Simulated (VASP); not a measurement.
Write the native input for VASP 6.6.1 that does the following.

| Item | Value |
| --- | --- |
| Task | single point |
| Functional | PBE |
| Potentials or basis | VASP PAW PBE potentials, release 64 (Tl_d, Sb, O) |
| Cutoff | 520 eV |
| k mesh | 8 × 8 × 8 |
| Occupations | fermi-dirac, width 0.02 eV |
| Spin | no spin polarisation |
| Dipole correction | no |
| Further INCAR settings | ALGO = Normal; EDIFF = 1e-06; NBANDS = 23 |

The structure of TlSbO2 lies in POSCAR:

```
TlSbO2
1.0
    1.7724142894      1.0233038671      6.5739521575
   -1.7724142894      1.0233038671      6.5739521575
    0.0000000000     -2.0466077342      6.5739521575
Tl Sb O
1 1 2
Direct
    1.0000000000      0.0000000000      0.0000000000
    0.5000000000      0.5000000000      0.5000000000
    0.2271168170      0.2271168170      0.2271168170
    0.7728831830      0.7728831830      0.7728831830
```

One way to write it, as run:

INCAR

```
SYSTEM = TlSbO2
PREC = Accurate
ENCUT = 520
EDIFF = 1E-6
ISMEAR = -1
SIGMA = 0.02
LREAL = .FALSE.
LASPH = .TRUE.
NELM = 100
ALGO = Normal
ISIF = 2
LWAVE = .FALSE.
LCHARG = .FALSE.
GGA = PE
NBANDS = 23
```

KPOINTS

```
regular mesh
0
G
  8 8 8
  0 0 0
```

Potentials or basis: VASP PAW PBE potentials, release 64 (Tl_d, Sb, O).

The run is started by

```bash
$ cat potpaw_PBE.64/Tl_d/POTCAR potpaw_PBE.64/Sb/POTCAR potpaw_PBE.64/O/POTCAR > POTCAR
$ mpirun -np 1 vasp_std > vasp.out
```

Results of the run:

```yaml
Pressure: -0.5 GPa
Largest_force: 0.041 eV/Å
Band_gap_on_the_k_mesh: zero (bands 15 and 16 overlap by 0.08 eV)
```

Caveat: spin-orbit coupling is left out, which moves the levels of the heavy elements.

Run time: 2.7 min on 1 thread of Intel(R) Xeon(R) 6975P-C (Granite Rapids), on a shared host, peak memory 0.44 GiB.
